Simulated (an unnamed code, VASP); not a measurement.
**One calculation of Pb8CS8O, two programs**

```
Pb S C O
1.0
     8.49804    0.00000    0.00000
     0.00000    8.49804    0.00000
     0.00000    0.00000   20.71663
Pb S C O
8 8 1 1
Direct
  0.25000 0.25000 0.19308
  0.25000 0.75000 0.19308
  0.75000 0.25000 0.19308
  0.75000 0.75000 0.19308
  0.00000 0.00000 0.32421
  0.00000 0.50000 0.32421
  0.50000 0.00000 0.32421
  0.50000 0.50000 0.32421
  0.00000 0.00000 0.19308
  0.00000 0.50000 0.19308
  0.50000 0.00000 0.19308
  0.50000 0.50000 0.19308
  0.25000 0.25000 0.32310
  0.25000 0.75000 0.32310
  0.75000 0.25000 0.32310
  0.75000 0.75000 0.32310
  0.63909 0.00000 0.39372
  0.86091 0.00000 0.39372
```

Alike in both runs: task single point; functional PBE; k mesh 3 × 3 × 1; occupations gaussian, width 0.05 eV; no spin polarisation.

|  | VASP | unnamed code |
| --- | --- | --- |
| version | VASP 6.6.1 | unnamed code |
| potentials or method | VASP PAW PBE potentials, release 64 (Pb_d, S, C, O) | scalar-relativistic, plane waves, PAW |
| plane-wave cutoff (eV) | 520 | 420 |
| valence electrons in the cell | 170 | 170 |

|  | VASP | unnamed code | unnamed code less VASP |
| --- | --- | --- | --- |
| gap on the k mesh at the Fermi level (eV) | none | none | - |
| rms of the force components (eV/Å) | 2.413 | 2.429 | +0.0161 |

A gap of «none» marks a metal or a gap that the smearing closes.

Spin-orbit coupling is off throughout.

Time and hardware:

- unnamed code: 26 s of wall time on 4 threads of an Arm Neoverse V1, started by `dft run input.yaml --threads 4 --pin off --max-ram 12288MiB --backend cpu --events-out ev --progress --plain --runs-dir out`.

Each time is that of a single run on a shared host, so it is rough. A run may also have computed things that aren't shown. The unnamed code was a development build. These times show the scale of the cost.
